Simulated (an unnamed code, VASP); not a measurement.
# One calculation of Cu, two programs

INCAR

```
ALGO     = Normal         # electronic algorithm
EDIFF    = 1E-7           # SCF threshold, eV
ENCUT    = 520            # plane-wave cutoff, eV
GGA      = CA             # functional
ISIF     = 2              # what is computed and relaxed
ISMEAR   = -1             # smearing method
LASPH    = True           # aspherical terms in the spheres
LCHARG   = False          # write CHGCAR
LREAL    = False          # projectors in reciprocal space
LWAVE    = False          # write WAVECAR
NBANDS   = 12             # bands
NELM     = 80             # most SCF steps
PREC     = Accurate       # precision mode
SIGMA    = 0.1            # smearing width, eV
```

Contents of KPOINTS:

```
k-points
0
Gamma
  25 25 25
```

Contents of POSCAR:

```
Cu
1.0
    0.0000000000      1.7106089260      1.7106089260
    1.7106089260      0.0000000000      1.7106089260
    1.7106089260      1.7106089260      0.0000000000
Cu
1
Direct
    0.0000000000      0.0000000000      0.0000000000
```

Input for the unnamed code:

```yaml
crystal:
  lattice:
    - [0.0, 1.7106089384, 1.7106089384]
    - [1.7106089384, 0.0, 1.7106089384]
    - [1.7106089384, 1.7106089384, 0.0]
  atoms:
    - { symbol: Cu, position: [0.0, 0.0, 0.0] }
hamiltonian:
  xc: lda
  pseudopotentials:
    kind: paw
    paw:
      Cu: "pseudopotentials/Cu.paw"
basis:
  ecutwfc: 420
  fft_grid_basis: typed
kpoints:
  mp_grid: { grid: [25, 25, 25], shift: [0, 0, 0] }
magnetization:
  spin_polarized: false
scf:
  occupations: { method: fermi_dirac, width: 0.1 }
output:
  stress: true
```

Alike in both runs: task single point; functional LDA; k mesh 25 × 25 × 25; occupations fermi-dirac, width 0.1 eV; no spin polarisation.

```csv
,VASP,unnamed code
version,VASP 6.6.1,unnamed code
potentials or method,"VASP PAW LDA potentials, release 64 (Cu), cutoff 520 eV","plane waves (420 eV) with PAW, scalar-relativistic"
valence electrons in the cell,11,19
```

The unnamed code gave:

* pressure (GPa): 19.5

Q: What did VASP give for the same quantities?

A: Pressure (GPa): 20.4.

LDA's correlation is that of Perdew and Zunger in VASP and of Perdew and Wang (1992) in the unnamed code. VASP's potentials hold 11 valence electrons a cell and the unnamed code's 19, so a difference there can come from the potentials and not from the codes.
